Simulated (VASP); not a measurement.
# AlRu (Pm-3m) in VASP: notebook

The runs below take AlRu through single point, with r2SCAN.

Everything below comes from runs of VASP 6.6.1. Logs are shortened: lines on timing, memory, paths and dates and some standing lists are left out, and cuts for length are marked.

### Step 1. The cell of the first run

Symmetry: Pm-3m, No. 221, cubic system. Conventional cell: a = 3.072 Å, b = 3.072 Å, c = 3.072 Å, α = 90.00°, β = 90.00°, γ = 90.00°. Within 3.5 Å of Al (site symmetry m-3m) lie 8 Ru at 2.66 Å and 6 Al at 3.07 Å. Within 3.5 Å of Ru (site symmetry m-3m) lie 8 Al at 2.66 Å and 6 Ru at 3.07 Å.

### Step 2. Single point, r2SCAN (equal strain along all axes, cell held: +3.0 %)

Input file POSCAR:

```
AlRu
1.0
    3.0719703032      0.0000000000      0.0000000000
    0.0000000000      3.0719703032      0.0000000000
    0.0000000000      0.0000000000      3.0719703032
Al Ru
1 1
Direct
    0.0000000000      0.0000000000      0.0000000000
    0.5000000000      0.5000000000      0.5000000000
```

Input file INCAR.step1:

```
PREC = Accurate
ENCUT = 520
ISMEAR = 0
SIGMA = 0.1
LREAL = F
LASPH = T
NELM = 80
NBANDS = 16
GGA = PE
ALGO = Normal
EDIFF = 1E-4
LWAVE = T
LCHARG = F
```

Input file INCAR.step2:

```
PREC = Accurate
ENCUT = 520
EDIFF = 1E-6
ISMEAR = 0
SIGMA = 0.1
LREAL = F
LASPH = T
NELM = 80
ALGO = Normal
ISIF = 2
LWAVE = F
LCHARG = F
METAGGA = R2SCAN
LMIXTAU = T
NBANDS = 16
ISTART = 1
```

Input file KPOINTS:

```
regular mesh
0
Gamma
  18 18 18
```

Potentials or basis: VASP PAW PBE potentials, release 64 (Al, Ru_pv).

Started as:

```
$ cat potpaw_PBE.64/Al/POTCAR potpaw_PBE.64/Ru_pv/POTCAR > POTCAR
$ cp INCAR.step1 INCAR
$ mpirun -np 1 vasp_std > vasp.out
$ cp INCAR.step2 INCAR
$ mpirun -np 1 vasp_std > vasp.out
```

OUTCAR:

```text
PREC = Accurate
   ENCUT = 520
   EDIFF = 1E-6
   ISMEAR = 0
   LREAL = F
   LASPH = T
   NELM = 80
   ISIF = 2
   METAGGA = R2SCAN
   ISTART = 1

 ion  position               nearest neighbor table
   1  0.000  0.000  0.000-   2 2.66   2 2.66   2 2.66   2 2.66   2 2.66   2 2.66   2 2.66   2 2.66

   2  0.500  0.500  0.500-   1 2.66   1 2.66   1 2.66   1 2.66   1 2.66   1 2.66   1 2.66   1 2.66

  LATTYP: Found a simple cubic cell.
 ALAT       =     3.0719703032

  Lattice vectors:

 A1 = (   3.0719703032,   0.0000000000,   0.0000000000)
 A2 = (   0.0000000000,   3.0719703032,   0.0000000000)
 A3 = (   0.0000000000,   0.0000000000,   3.0719703032)

Analysis of symmetry for initial positions (statically):
=====================================================================
 Subroutine PRICEL returns:
 Original cell was already a primitive cell.

 Routine SETGRP: Setting up the symmetry group for a
 simple cubic supercell.

 Subroutine GETGRP returns: Found 48 space group operations
 (whereof 48 operations were pure point group operations)
 out of a pool of 48 trial point group operations.

The static configuration has the point symmetry O_h .

Analysis of symmetry for dynamics (positions and initial velocities):
=====================================================================
 Subroutine PRICEL returns:
 Original cell was already a primitive cell.

 Routine SETGRP: Setting up the symmetry group for a
 simple cubic supercell.

 Subroutine GETGRP returns: Found 48 space group operations
 (whereof 48 operations were pure point group operations)
 out of a pool of 48 trial point group operations.

The dynamic configuration has the point symmetry O_h .

 Subroutine INISYM returns: Found 48 space group operations
 (whereof 48 operations are pure point group operations),
 and found     1 'primitive' translations

----------------------------------------------------------------------------------------

                                     Primitive cell

  volume of cell :      28.9902

  direct lattice vectors                    reciprocal lattice vectors
     3.071970303  0.000000000  0.000000000     0.325523980  0.000000000  0.000000000
     0.000000000  3.071970303  0.000000000     0.000000000  0.325523980  0.000000000
     0.000000000  0.000000000  3.071970303     0.000000000  0.000000000  0.325523980

  length of vectors
     3.071970303  3.071970303  3.071970303     0.325523980  0.325523980  0.325523980

  position of ions in fractional coordinates (direct lattice)
     0.000000000  0.000000000  0.000000000
     0.500000000  0.500000000  0.500000000

  ion indices of the primitive-cell ions
   primitive index   ion index
                 1           1
                 2           2

----------------------------------------------------------------------------------------

 KPOINTS: regular mesh

Automatic generation of k-mesh.
 Grid dimensions read from file:
 generate k-points for:   18   18   18

 Generating k-lattice:

  Cartesian coordinates                     Fractional coordinates (reciprocal lattice)
     0.018084666  0.000000000  0.000000000     0.055555556  0.000000000  0.000000000
     0.000000000  0.018084666  0.000000000     0.000000000  0.055555556  0.000000000
     0.000000000  0.000000000  0.018084666     0.000000000  0.000000000  0.055555556

  Length of vectors
     0.018084666  0.018084666  0.018084666

  Shift w.r.t. Gamma in fractional coordinates (k-lattice)
     0.000000000  0.000000000  0.000000000

 Subroutine IBZKPT returns following result:
 ===========================================

 Found    220 irreducible k-points:

 Following reciprocal coordinates:
            Coordinates               Weight
  0.000000  0.000000  0.000000      1.000000
  0.055556  0.000000  0.000000      6.000000
  0.111111  0.000000  0.000000      6.000000
  0.166667  0.000000  0.000000      6.000000
  0.222222  0.000000  0.000000      6.000000
  0.277778  0.000000  0.000000      6.000000
[... 16 lines left out ...]
  0.277778  0.111111  0.000000     24.000000
  0.333333  0.111111  0.000000     24.000000
 [... further k-points ...]
   k-points           NKPTS =    220   k-points in BZ     NKDIM =    220   number of bands    NBANDS=     16
   number of dos      NEDOS =    301   number of ions     NIONS =      2
   total plane-waves  NPLWV =  13824
   dimension x,y,z NGX =    24 NGY =   24 NGZ =   24
   dimension x,y,z NGXF=    48 NGYF=   48 NGZF=   48
   ions per type =               1   1
   NGX,Y,Z   is equivalent  to a cutoff of  12.99, 12.99, 12.99 a.u.
   NGXF,Y,Z  is equivalent  to a cutoff of  25.98, 25.98, 25.98 a.u.
 SYSTEM =  unknown system
   PREC   = accura    normal or accurate (medium, high low for compatibility)
   ISTART =      1    job   : 0-new  1-cont  2-samecut
   ICHARG =      0    charge: 1-file 2-atom 10-const
   ISPIN  =      1    spin polarized calculation?
   LNONCOLLINEAR =      F non collinear calculations
   LSORBIT =      F    spin-orbit coupling
   LASPH  =      T    aspherical Exc in radial PAW
   ENCUT  =  520.0 eV  38.22 Ry    6.18 a.u.   5.71  5.71  5.71*2*pi/ulx,y,z
   NELM   =     80;   NELMIN=  2; NELMDL=  0     # of ELM steps
   EDIFF  = 0.1E-05   stopping-criterion for ELM
   LREAL  =      F    real-space projection
   EDIFFG = 0.1E-04   stopping-criterion for IOM
   NSW    =      0    number of steps for IOM
   IBRION =     -1    ionic relax: 0-MD 1-quasi-New 2-CG
   NFREE  =      0    steps in history (QN), initial steepest desc. (CG)
   ISIF   =      2    stress and relaxation
   ISYM   =      2    0-nonsym 1-usesym 2-fastsym
   POTIM  = 0.5000    time-step for ionic-motion
   TEBEG  =    0.0;   TEEND  =   0.0 temperature during run
   PSTRESS=    0.0 pullay stress
   NELECT =      17.0000    total number of electrons
   NUPDOWN=      -1.0000    fix difference up-down
   EMIN   =  10.00;   EMAX   =-10.00  energy-range for DOS
   EFERMI =   0.00;   METHOD = LEGACY
   ISMEAR =     0;   SIGMA  =   0.10  broadening in eV -4-tet -1-fermi 0-gaus
   EFERMI_NEDOS =   21; number of points for ismear=-14 and -15
   IALGO  =     38    algorithm
   IMIX   =      4    mixing-type and parameters
     AMIX     =   0.40;   BMIX     =  1.00
     AMIX_MAG =   1.60;   BMIX_MAG =  1.00
  volume/ion in A,a.u.               =      14.50        97.82
  Fermi-wavevector in a.u.,A,eV,Ry     =   1.370274  2.589443 25.546995  1.877651
  Thomas-Fermi vector in A             =   2.496075
   LORBIT       =      0    0 simple, 1 ext, 2 COOP (PROOUT), +10 PAW based schemes
   METAGGA = R2SCAN    functional components
   LHFCALC =     F    Hartree Fock is set to
   AEXX    =    0.0000 exact exchange contribution
   IVDW    =     0    specifies the selected vdW correction
   LEPSILON=     F    determine dielectric tensor
   LRPA    =     F    only Hartree local field effects (RPA)
 non-spin polarized calculation
 Gauss-broadening in eV      SIGMA  =   0.10
  energy-cutoff  :      520.00
  volume of cell :       28.99
 maximum number of plane-waves:       804
 NGX is ok and might be reduce to    24

 number of electron      17.0000009 magnetization

 Free energy of the ion-electron system (eV)
  ---------------------------------------------------
  ext. energy  EPLUGINS =         0.00000000
  ---------------------------------------------------
  free energy    TOTEN  =       -33.48155342 eV

  energy without entropy =      -33.47332597  energy(sigma->0) =      -33.47743969

 E-fermi :   9.4687     XC(G=0): -13.1779

 val. band max:        9.4686902341   @ k =   0.1111   0.1111   0.0000
 cond. band min:       9.4696871437   @ k =   0.4444   0.2778   0.1667
 fundamental gap:      0.0009969096
 Fermi energy:         9.4687277237

 k-point     1 :       0.0000    0.0000    0.0000
  band No.  band energies     occupation
      1     -33.5763      2.00000
      2     -33.5763      2.00000
      3     -33.5763      2.00000
      4      -0.2172      2.00000
      5       6.2338      2.00000
      6       6.2338      2.00000
[... 8 lines left out ...]
     15      20.4653      0.00000
     16      24.4328      0.00000

 k-point     2 :       0.0556    0.0000    0.0000
  band No.  band energies     occupation
      1     -33.5816      2.00000
      2     -33.5759      2.00000
      3     -33.5759      2.00000
      4      -0.1585      2.00000
      5       6.2499      2.00000
      6       6.2544      2.00000
[... 8 lines left out ...]
     15      20.7276      0.00000
     16      24.6203      0.00000

 k-point     3 :       0.1111    0.0000    0.0000
  band No.  band energies     occupation
      1     -33.5965      2.00000
      2     -33.5746      2.00000
      3     -33.5746      2.00000
      4       0.0165      2.00000
      5       6.2878      2.00000
      6       6.3144      2.00000
[... 8 lines left out ...]
     15      21.2768      0.00000
     16      25.2138      0.00000

 k-point     4 :       0.1667    0.0000    0.0000
  band No.  band energies     occupation
      1     -33.6194      2.00000
      2     -33.5726      2.00000
      3     -33.5726      2.00000
      4       0.3034      2.00000
      5       6.3151      2.00000
      6       6.4090      2.00000
[... 8 lines left out ...]
     15      21.7930      0.00000
     16      26.2319      0.00000
[... 324 lines left out ...]
 k-point    22 :       0.2222    0.1111    0.0000
  band No.  band energies     occupation
      1     -33.6454      2.00000
      2     -33.5901      2.00000
      3     -33.5685      2.00000
      4       0.9114      2.00000
      5       6.3683      2.00000
      6       6.5956      2.00000
[... 8 lines left out ...]
     15      22.9451      0.00000
     16      25.5584      0.00000

 k-point    23 :       0.2778    0.1111    0.0000
  band No.  band energies     occupation
      1     -33.6749      2.00000
      2     -33.5874      2.00000
      3     -33.5660      2.00000
      4       1.3884      2.00000
      5       6.1827      2.00000
      6       6.7344      2.00000
[... 8 lines left out ...]
     15      23.4171      0.00000
     16      24.4955      0.00000

 k-point    24 :       0.3333    0.1111    0.0000
  band No.  band energies     occupation
      1     -33.7026      2.00000
      2     -33.5849      2.00000
      3     -33.5635      2.00000
      4       1.9464      2.00000
      5       5.8093      2.00000
      6       6.8761      2.00000
[... 8 lines left out ...]
     15      23.3574      0.00000
     16      23.8954      0.00000

 [... further k-points ...]
[... 5 lines left out ...]
  --------------------------------------------------------------------------------------
  -------------------------------------------------------------------------------------
  Total       -2.9310586     -2.9310586     -2.9310586     -0.0000000     -0.0000000      0.0000000
  in kB     -161.9884492   -161.9884492   -161.9884492     -0.0000000     -0.0000000      0.0000000
  external PRESSURE =    -161.9884492 kB  Pullay stress =       0.0000000 kB

 VOLUME and BASIS-vectors are now :
 -----------------------------------------------------------------------------
  energy-cutoff  :      520.00
  volume of cell :       28.99
      direct lattice vectors                 reciprocal lattice vectors
     3.071970303  0.000000000  0.000000000     0.325523980  0.000000000  0.000000000
     0.000000000  3.071970303  0.000000000     0.000000000  0.325523980  0.000000000
     0.000000000  0.000000000  3.071970303     0.000000000  0.000000000  0.325523980

 POSITION                                       TOTAL-FORCE (eV/Angst)
 -----------------------------------------------------------------------------------
      0.00000      0.00000      0.00000         0.000000      0.000000      0.000000
      1.53599      1.53599      1.53599         0.000000      0.000000      0.000000
 -----------------------------------------------------------------------------------
    total drift:                                0.000000     -0.000000     -0.000000

  FREE ENERGIE OF THE ION-ELECTRON SYSTEM (eV)
  ---------------------------------------------------
  free  energy   TOTEN  =       -33.4815534163 eV

  energy  without entropy=      -33.4733259727  energy(sigma->0) =      -33.47743969
```

It took 2.7 min on 1 thread of Intel Xeon Platinum 8375C at 2.90GHz (Ice Lake), shared host; peak memory 0.22 GiB.

Results:

```
Free energy            : -33.4816 eV
Pressure               : -16.2 GPa
Band gap on the k mesh : zero (an odd number of electrons rules out a gap without spin polarisation)
```

Levels at points of the mesh, in eV from the Fermi level:
```
           k point  band 7  band 8  band 9  band 10  band 11  band 12
(0.00, 0.00, 0.00)    0.16    0.16    0.16     6.14     6.14     6.14
(0.50, 0.00, 0.00)   -1.51   -1.51    0.39     2.23     7.79    10.29
(0.50, 0.50, 0.00)   -1.40   -1.08   -1.08     1.54     5.15     5.96
(0.50, 0.50, 0.50)    1.62    1.62    2.71     4.15     4.15     4.15
```

Caveat: the cell differs from its parent crystal (equal strain along all axes, cell held: +3.0 %); the cell stands under tension; the PAW data sets were made with another functional, which shifts forces and pressure a little.

(Continued in part 2 of 2.)
